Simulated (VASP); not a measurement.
Set up this calculation in VASP 6.6.1, as the native input.

| Property | Result |
| --- | --- |
| Task | single point |
| Functional | PBE |
| Dispersion | D3(BJ) |
| Potentials or basis | VASP PAW PBE potentials, release 64 (Pt, S, Se) |
| Cutoff | 400 eV |
| k mesh | 15 × 15 × 1 |
| Occupations | gaussian, width 0.1 eV |
| Spin | no spin polarisation |
| Dipole correction | yes |
| Further INCAR settings | ALGO = Normal; EDIFF = 1e-06; NBANDS = 18; NELMDL = -8 |

The structure of PtSeS lies in POSCAR:

```
PtSeS
1.0
    3.4773364098      0.0000000000      0.0000000000
   -1.7386682049      3.0114616684      0.0000000000
    0.0000000000      0.0000000000     32.0000000000
Pt S Se
1 1 1
Direct
    0.0000000000      0.0000000000      0.5031866964
    0.3333333333      0.6666666667      0.5446117515
    0.3333333333      0.6666666667      0.4522015521
```

One way to write it, as run:

INCAR

```
SYSTEM = PtSeS
PREC = Accurate
ENCUT = 400
EDIFF = 1E-6
ISMEAR = 0
SIGMA = 0.1
LREAL = .FALSE.
LASPH = .TRUE.
NELM = 120
ALGO = Normal
ISIF = 2
LWAVE = .FALSE.
LCHARG = .TRUE.
LDIPOL = .TRUE.
IDIPOL = 3
DIPOL = 0.5 0.5 0.500
GGA = PE
IVDW = 12
LELF = .TRUE.
LVHAR = .TRUE.
LVACPOTAV = .TRUE.
NBANDS = 18
GGA_COMPAT = .FALSE.
NELMDL = -8
```

KPOINTS

```
regular mesh
0
G
  15 15 1
  0 0 0
```

Potentials or basis: VASP PAW PBE potentials, release 64 (Pt, S, Se).

Command:

```console
$ cat potpaw_PBE.64/Pt/POTCAR potpaw_PBE.64/S/POTCAR potpaw_PBE.64/Se/POTCAR > POTCAR
$ mpirun -np 1 vasp_std > vasp.out
```

It gave:

```
Largest force                   : 0.034 eV/Å
Band gap on the k mesh          : zero (bands 11 and 12 overlap by 0.66 eV)
Dispersion energy per atom      : -0.300 eV
Work function of the upper face : 5.03 eV
Work function of the lower face : 4.70 eV
```

Caveat: spin-orbit coupling is left out, which moves the levels of the heavy elements.

Wall time 3.4 min on 1 thread of Intel Xeon 8481C, on a shared host, peak memory 0.42 GiB.
